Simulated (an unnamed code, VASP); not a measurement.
**W: VASP beside the unnamed code**

File INCAR:

```
SYSTEM = W
  PREC = Accurate
  ENCUT = 500
  EDIFF = 1E-6
  ISMEAR = 0
  SIGMA = 0.1
  LREAL = .FALSE.
  LASPH = .TRUE.
  NELM = 200
  ALGO = Normal
  ISIF = 2
  LWAVE = .FALSE.
  LCHARG = .TRUE.
  MAGMOM = 0 0 0
  LORBIT = 11
  LSORBIT = .TRUE.
  GGA_COMPAT = .FALSE.
  LORBMOM = .TRUE.
  LMAXMIX = 4
  GGA = PE
  LVHAR = .TRUE.
  NBANDS = 25
```

KPOINTS

```
Automatic mesh
0
G
  18 18 18
  0 0 0
```

Contents of POSCAR:

```
W
1.0
   -1.6235699337      1.6235699337      1.6235699337
    1.6235699337     -1.6235699337      1.6235699337
    1.6235699337      1.6235699337     -1.6235699337
W
1
Direct
    0.0000000000      0.0000000000      0.0000000000
```

Input for the unnamed code:

```yaml
crystal:
  lattice:
    - [-1.6235699337, 1.6235699337, 1.6235699337]
    - [1.6235699337, -1.6235699337, 1.6235699337]
    - [1.6235699337, 1.6235699337, -1.6235699337]
  atoms:
    - { symbol: W, position: [0.0, 0.0, 0.0] }
basis:
  ecutwfc: 420
kpoints:
  mp_grid: { grid: [18, 18, 18] }
hamiltonian:
  xc: pbe
scf:
  occupations: { method: gaussian, width: 0.1 }
output:
  forces: true
  stress: true
  eigenvalues: true
  write_density: true
  write_potential: true
  elf: true
  volumetric_format: npy
magnetization:
  noncollinear: true
  spin_orbit: true
```

Alike in both runs: task single point; functional PBE; k mesh 18 × 18 × 18; occupations gaussian, width 0.1 eV; non-collinear spin, spin-orbit coupling.

|  | VASP | unnamed code |
| --- | --- | --- |
| version | VASP 6.6.1 | unnamed code |
| potentials or method | VASP PAW PBE potentials, release 64 (W_sv) | plane waves, PAW |
| plane-wave cutoff (eV) | 500 | 420 |
| valence electrons in the cell | 14 | 14 |

The unnamed code gave:

```
pressure (GPa) : -15.3
```

Problem. Which values does VASP return?

Solution. Pressure (GPa): -14.5.

With one functional, cell and mesh, what is left measures potentials, basis and numerics.

Time and hardware:

- unnamed code: 16 s of wall time on 1 thread of an Intel Xeon at 2.3 GHz, started by `dft run input.yaml --threads 1 --pin off --max-ram 3072MiB --backend cpu --events-out ev --progress --plain --runs-dir out`.

Each run was timed once on a host shared with other jobs, which can slow it. A run may also have computed things that aren't shown. The unnamed code was a development build.
